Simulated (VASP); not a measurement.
P: single point with PBEsol

The system is P.

```
P
1.0
     3.69138    0.00000    0.00000
    -1.84569    3.19683    0.00000
     0.00000    0.00000   10.05376
P
4
Direct
  0.00000 0.00000 0.25000
  0.00000 0.00000 0.75000
  0.33333 0.66667 0.75000
  0.66667 0.33333 0.25000
```

This isn't the form of P at room conditions, which is orthorhombic.

```
Program             : VASP 6.6.1
Task                : single point
Functional          : PBEsol
Potentials or basis : VASP PAW PBE potentials, release 64 (P)
Cutoff              : 500 eV
k mesh              : 6 × 6 × 2
Occupations         : gaussian, width 0.1 eV
Spin                : no spin polarisation
```

- Pressure: 3.6 GPa
- Band gap on the k mesh: zero (bands 10 and 11 overlap by 1.23 eV)

Stress tensor (GPa, compression positive):
```
 5.59  0.00  0.00
 0.00  5.59  0.00
 0.00  0.00 -0.24
```

Levels at points of the mesh, in eV from the Fermi level:
| k point | band 8 | band 9 | band 10 | band 11 | band 12 | band 13 |
| --- | --- | --- | --- | --- | --- | --- |
| (0.00, 0.00, 0.00) | -4.92 | -2.60 | -2.59 | 0.59 | 0.59 | 0.60 |
| (0.50, 0.00, 0.00) | -2.89 | -1.78 | -1.76 | -1.06 | -0.94 | 5.09 |
| (0.00, 0.00, 0.50) | -4.99 | -2.60 | -2.60 | 0.59 | 0.59 | 0.59 |
| (0.50, 0.00, 0.50) | -2.97 | -1.77 | -1.77 | -1.02 | -1.02 | 5.62 |

It took 49 s on 1 thread of Intel(R) Xeon(R) Processor (Emerald Rapids), with other jobs on the host, peak memory 0.23 GiB.

Caveat: the stress differs along the axes, from -0 to 6 GPa; the PAW data sets were made with another functional, which shifts forces and pressure a little; this functional lacks dispersion, which binds layers or chains, so the pressure and a relaxed spacing across them are unreliable.
